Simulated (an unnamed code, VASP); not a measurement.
# Na2S: VASP beside the unnamed code

```xyz
3
Lattice="0.0000 3.2492 3.2492 3.2492 0.0000 3.2492 3.2492 3.2492 0.0000" Properties=species:S:1:pos:R:3 pbc="T T T"
Na    1.6246    1.6246    1.6246
Na    4.8737    4.8737    4.8737
S     0.0000    0.0000    0.0000
```

Alike in both runs: task relaxation of cell and atoms; functional PBE; dispersion D3(BJ); k mesh 6 × 6 × 6; occupations gaussian, width 0.02 eV; no spin polarisation.

|  | VASP | unnamed code |
| --- | --- | --- |
| version | VASP 6.6.1 | unnamed code |
| potentials or method | VASP PAW PBE potentials, release 64 (Na_pv, S) | scalar-relativistic, plane waves, PAW |
| plane-wave cutoff (eV) | 500 | 420 |
| valence electrons in the cell | 20 | 24 |

|  | VASP | unnamed code | unnamed code less VASP |
| --- | --- | --- | --- |
| gap on the k mesh at the Fermi level, each at its own relaxed structure (eV) | 2.64 | 2.65 | +0.007 |
| relaxed volume (Å³/atom) | 22.28 | 22.25 | -0.029 |
| relaxed length of the cell vector where the two differ most in proportion (Å) | 4.556 | 4.554 | -0.0020 |

VASP's potentials hold 20 valence electrons a cell and the unnamed code's 24, so a difference there can come from the potentials and not from the codes.

Run times:

|  | VASP | unnamed code |
| --- | --- | --- |
| wall time | not given | 3.6 s |
| run on | 1 core | 2 threads |
| processor | Intel Xeon Platinum 8259CL (Skylake/Cascade Lake) | AMD EPYC 7R43 (Zen 3) |
| launch command | `mpirun -np 1 vasp_std > vasp.out` | `dft run input.yaml --threads 2 --pin off --max-ram 5120MiB --backend cpu --events-out ev --progress --plain --runs-dir out` |

Each run was timed once on a shared host, so it is rough. The unnamed code's time covers its whole relaxation, of 4 steps. The unnamed code was a development build. These times show the scale of the cost.
